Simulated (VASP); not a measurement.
Sb, 2 atoms in the cell. The structure is hexagonal, space group P6_3/mmc (No. 194). Conventional cell: a = 2.475 Å, b = 2.475 Å, c = 3.940 Å, α = 90.00°, β = 90.00°, γ = 120.00°. Within 3.2 Å of Sb (site symmetry -6m2) lie 12 Sb at 2.43 to 2.48 Å. This isn't the form of Sb at room conditions, which is rhombohedral.

```yaml
Program: VASP 6.6.1
Task: single point
Functional: PBEsol
Potentials_or_basis: VASP PAW PBE potentials, release 64 (Sb)
Cutoff: 500 eV
k_mesh: 13 × 13 × 7
Occupations: fermi-dirac, width 0.1 eV
Spin: no spin polarisation
Dipole_correction: no
Further_INCAR_settings: ALGO = Normal; EDIFF = 1e-06; NBANDS = 12
```

Potentials or basis: VASP PAW PBE potentials, release 64 (Sb).

Run with:

```console
$ cat potpaw_PBE.64/Sb/POTCAR > POTCAR
$ mpirun -np 1 vasp_std > vasp.out
```

Hardware: 1 thread of Intel Xeon 8481C, with other jobs on the host.

Q: How long does it take, and how much memory?

A: Wall time 14 s on 1 thread of Intel Xeon 8481C, with other jobs on the host, peak memory 0.14 GiB. Counts: scf iterations 11, k points 84.
